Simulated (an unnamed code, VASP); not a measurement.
## One calculation of C, two programs

```
CELL_PARAMETERS angstrom
2.46497 0.00000 0.00000
-1.23249 2.13473 0.00000
0.00000 0.00000 6.74417
ATOMIC_POSITIONS crystal
C 0.00000 0.00000 0.25000
C 0.00000 0.00000 0.75000
C 0.33333 0.66667 0.25000
C 0.66667 0.33333 0.75000
```

Alike in both runs: task relaxation of cell and atoms; functional PBE; dispersion D3(BJ); k mesh 21 × 21 × 6; occupations fermi-dirac, width 0.15 eV; no spin polarisation.

|  | VASP | unnamed code |
| --- | --- | --- |
| version | VASP 6.6.1 | unnamed code |
| potentials or method | VASP PAW PBE potentials, release 64 (C) | scalar-relativistic, plane waves, PAW |
| plane-wave cutoff (eV) | 600 | 420 |
| valence electrons in the cell | 16 | 16 |

|  | VASP | unnamed code | unnamed code less VASP |
| --- | --- | --- | --- |
| gap on the k mesh at the Fermi level, each at its own relaxed structure (eV) | none | none | - |
| relaxed volume (Å³/atom) | 8.78 | 8.87 | +0.083 |
| relaxed length of the cell vector where the two differ most in proportion (Å) | 6.675 | 6.740 | +0.0649 |

A gap of «none» marks a metal or a gap that the smearing closes.

Run times:

- unnamed code: 12 s of wall time on 1 thread of an Arm Neoverse V2, started by `dft run input.yaml --threads 1 --pin off --max-ram 2560MiB --backend cpu --events-out ev --progress --plain --runs-dir out`.

Each run was timed once on a shared host, so it is rough. The unnamed code's time covers its whole relaxation, of 3 steps. The unnamed code was a development build. These times show the scale of the cost.
